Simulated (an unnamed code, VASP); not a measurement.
**Two plane-wave programs on Ag2O**

```
Ag O
1.0
     4.65424    0.00000    0.00000
     0.00000    4.65424    0.00000
     0.00000    0.00000    4.65424
Ag O
4 2
Direct
  0.75000 0.25000 0.75000
  0.75000 0.75000 0.25000
  0.25000 0.75000 0.75000
  0.25000 0.25000 0.25000
  0.50000 0.50000 0.50000
  0.00000 0.00000 0.00000
```

Alike in both runs: task single point; functional PBE; k mesh 6 × 6 × 6; occupations fermi-dirac, width 0.05 eV; no spin polarisation.

|  | VASP | unnamed code |
| --- | --- | --- |
| version | VASP 6.6.1 | unnamed code |
| potentials or method | VASP PAW PBE potentials, release 64 (Ag, O) | unnamed-code PAW |
| plane-wave cutoff (eV) | 600 | 420 |
| valence electrons in the cell | 56 | 88 |

VASP gave:

```
pressure (GPa) : 8.9
```

Problem. Estimate the unnamed code's values.

Solution. Pressure (GPa): 9.1.

VASP's potentials hold 56 valence electrons a cell and the unnamed code's 88, so a difference there can come from the potentials and not from the codes.

Cost of the runs:

|  | VASP | unnamed code |
| --- | --- | --- |
| wall time | not given | 2.4 s |
| run on | 1 core | 2 threads |
| processor | Intel Xeon 8259CL | Arm Neoverse V1 |
| launch command | `mpirun -np 1 vasp_std > vasp.out` | `dft run input.yaml --threads 2 --pin off --max-ram 5120MiB --backend cpu --events-out ev --progress --plain --runs-dir out` |

Each run was timed once on a shared host, so it is rough. A time includes anything else that the run computed. The unnamed code was a development build. These times show the scale of the cost.
